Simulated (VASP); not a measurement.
A run of VASP 6.6.1:

The input POSCAR:

```
Cr
1.0
   -1.4844496776      1.4844496776      1.4844496776
    1.4844496776     -1.4844496776      1.4844496776
    1.4844496776      1.4844496776     -1.4844496776
Cr
1
Direct
    0.0000000000      0.0000000000      0.0000000000
```

INCAR.step1

```
SYSTEM = Cr
PREC     = Accurate       ! precision mode
ENCUT    = 400            ! plane-wave cutoff, eV
EDIFF    = 1E-6           ! SCF threshold, eV
ISMEAR   = 0              ! smearing method
SIGMA    = 0.1            ! smearing width, eV
LREAL    = .FALSE.        ! projectors in reciprocal space
LASPH    = .TRUE.         ! aspherical terms in the spheres
NELM     = 300            ! most SCF steps
ALGO     = Normal         ! electronic algorithm
ISIF     = 2              ! what is computed and relaxed
LWAVE    = .FALSE.        ! write WAVECAR
LCHARG   = .TRUE.         ! write CHGCAR
LNONCOLLINEAR= .TRUE.         ! non-collinear magnetism
MAGMOM   = 1.732 1.732 1.732 ! initial moments
LMAXMIX  = 4              ! l up to which the mixer works
LDAU     = .TRUE.         ! DFT+U
LDAUTYPE = 2            
LDAUL    = 2              ! shell
LDAUU    = 5              ! U, eV
LDAUJ    = 0            
LDAUPRINT= 1            
GGA      = PE             ! functional
IVDW     = 12             ! dispersion correction
NBANDS   = 23             ! bands
GGA_COMPAT= .FALSE.      
NEDOS    = 2001           ! points of the DOS
LORBIT   = 11             ! projections on sites
AMIX     = 0.1          
BMIX     = 1E-4         
AMIX_MAG = 0.4          
BMIX_MAG = 1E-4         
KPAR     = 4
```

Contents of KPOINTS.step1:

```
regular mesh
0
G
  9 9 9
  0 0 0
```

File INCAR.step2:

```
SYSTEM = Cr
PREC     = Accurate       ! precision mode
ENCUT    = 400            ! plane-wave cutoff, eV
EDIFF    = 1E-6           ! SCF threshold, eV
ISMEAR   = -5             ! smearing method
SIGMA    = 0.1            ! smearing width, eV
LREAL    = .FALSE.        ! projectors in reciprocal space
LASPH    = .TRUE.         ! aspherical terms in the spheres
NELM     = 200            ! most SCF steps
ALGO     = Normal         ! electronic algorithm
ISIF     = 2              ! what is computed and relaxed
LWAVE    = .FALSE.        ! write WAVECAR
LCHARG   = .FALSE.        ! write CHGCAR
LNONCOLLINEAR= .TRUE.         ! non-collinear magnetism
MAGMOM   = 1.732 1.732 1.732 ! initial moments
LORBIT   = 11             ! projections on sites
LMAXMIX  = 4              ! l up to which the mixer works
LDAU     = .TRUE.         ! DFT+U
LDAUTYPE = 2            
LDAUL    = 2              ! shell
LDAUU    = 5              ! U, eV
LDAUJ    = 0            
LDAUPRINT= 1            
GGA      = PE             ! functional
IVDW     = 12             ! dispersion correction
NEDOS    = 1001           ! points of the DOS
ICHARG   = 11             ! starting density
GGA_COMPAT= .FALSE.      
KPAR     = 4
```

KPOINTS.step2

```
regular mesh
0
G
  14 14 14
  0 0 0
```

Potentials or basis: VASP PAW PBE potentials, release 64 (Cr_pv).

Command:

```console
$ cat potpaw_PBE.64/Cr_pv/POTCAR > POTCAR
$ cp INCAR.step1 INCAR
$ cp KPOINTS.step1 KPOINTS
$ mpirun -np 4 vasp_ncl > vasp.out
$ cp INCAR.step2 INCAR
$ cp KPOINTS.step2 KPOINTS
$ mpirun -np 4 vasp_ncl > vasp.out
```

Hardware: 4 MPI ranks on Intel(R) Xeon(R) 6975P-C (Granite Rapids), on a shared host.

Estimate the wall time of this run.

Run time: 65 s on 4 MPI ranks on Intel(R) Xeon(R) 6975P-C (Granite Rapids), on a shared host, peak memory 0.25 GiB a rank. Counts: k points 464.
